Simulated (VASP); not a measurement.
The system is TiC.

```
CELL_PARAMETERS angstrom
0.00000 2.15930 2.15930
2.15930 0.00000 2.15930
2.15930 2.15930 0.00000
ATOMIC_POSITIONS crystal
Ti 0.00000 0.00000 0.00000
C 0.50000 0.50000 0.50000
```

```yaml
Program: VASP 6.6.1
Task: relaxation of cell and atoms
Functional: PBE
Dispersion: D3(BJ)
Potentials_or_basis: VASP PAW PBE potentials, release 64 (Ti_sv, C)
Cutoff: 600 eV
k_mesh: 12 × 12 × 12
Occupations: fermi-dirac, width 0.15 eV
Spin: no spin polarisation
```

At the start: pressure -4.7 GPa; volume 10.07 Å³/atom.

Task: How do energy, volume and symmetry change on relaxing?

Result: Over 3 steps the energy falls by 2.8 meV/atom and the volume is 9.88 Å³/atom (-1.8 %); space group Fm-3m (No. 225, to 0.1 Å) before and after.

The path:
| step | energy change (eV) | largest force (eV/Å) | pressure (GPa) | volume (Å³) |
| --- | --- | --- | --- | --- |
| 1 | 0.0000 | 0.0000 | -4.70 | 20.14 |
| 2 | 0.0043 | 0.0000 | 6.74 | 19.29 |
| 3 | -0.0055 | 0.0000 | -0.01 | 19.77 |

Final structure:
```
Ti C
1.0
     0.00000    2.14603    2.14603
     2.14603    0.00000    2.14603
     2.14603    2.14603    0.00000
Ti C
1 1
Cartesian
  0.0000 0.0000 0.0000
  2.1460 2.1460 2.1460
```

Run time: the PBE+D3(BJ) cell relaxation behind this (2 atoms in its input) needed 58 s on one MPI rank of Intel Xeon 8481C. Command: `mpirun -np 1 vasp_std > vasp.out`. The host was shared with other jobs, which can slow a run.
